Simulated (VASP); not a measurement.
## BPt: single point with PBE

BPt:

```
B Pt
1.0
    -1.61132    1.61132    2.25163
     1.61132   -1.61132    2.25163
     1.61132    1.61132   -2.25163
B Pt
1 1
Direct
  0.50000 0.50000 0.00000
  0.00000 0.00000 0.00000
```

The cell was generated, and may not be a known phase.

```json
{"Program": "VASP 6.6.1", "Task": "single point", "Functional": "PBE", "Potentials or basis": "VASP PAW PBE potentials, release 64 (B, Pt)", "Cutoff": "500 eV", "k mesh": "12 × 12 × 12", "Occupations": "fermi-dirac, width 0.05 eV", "Spin": "no spin polarisation"}
```

| Property | Result |
| --- | --- |
| Pressure | -0.9 GPa |
| Band gap on the k mesh | zero (an odd number of electrons rules out a gap without spin polarisation) |

Stress tensor (GPa, compression positive):
```
-1.72  0.00  0.00
 0.00 -1.72  0.00
 0.00  0.00  0.76
```

Levels at points of the mesh, in eV from the Fermi level:
| k point | band 3 | band 4 | band 5 | band 6 | band 7 | band 8 | band 9 | band 10 |
| --- | --- | --- | --- | --- | --- | --- | --- | --- |
| (0.00, 0.00, 0.00) | -4.25 | -4.14 | -3.63 | -3.59 | 2.15 | 2.16 | 2.16 | 11.17 |
| (0.50, 0.00, 0.00) | -5.95 | -5.94 | -2.35 | -2.31 | -0.65 | 7.35 | 7.37 | 7.55 |
| (0.50, 0.50, 0.00) | -4.47 | -2.74 | -1.82 | -1.78 | -0.34 | -0.27 | 1.29 | 6.78 |
| (0.50, 0.50, 0.50) | -4.38 | -2.70 | -1.80 | -1.80 | -0.40 | -0.40 | 1.45 | 6.61 |

It took 27 s on 1 thread of Intel(R) Xeon(R) Processor (Emerald Rapids), with other jobs on the host, peak memory 0.18 GiB.

Caveat: spin-orbit coupling is left out, which moves the levels of the heavy elements; an odd number of electrons without spin polarisation forces a metal; a magnetic or distorted state may lie lower.
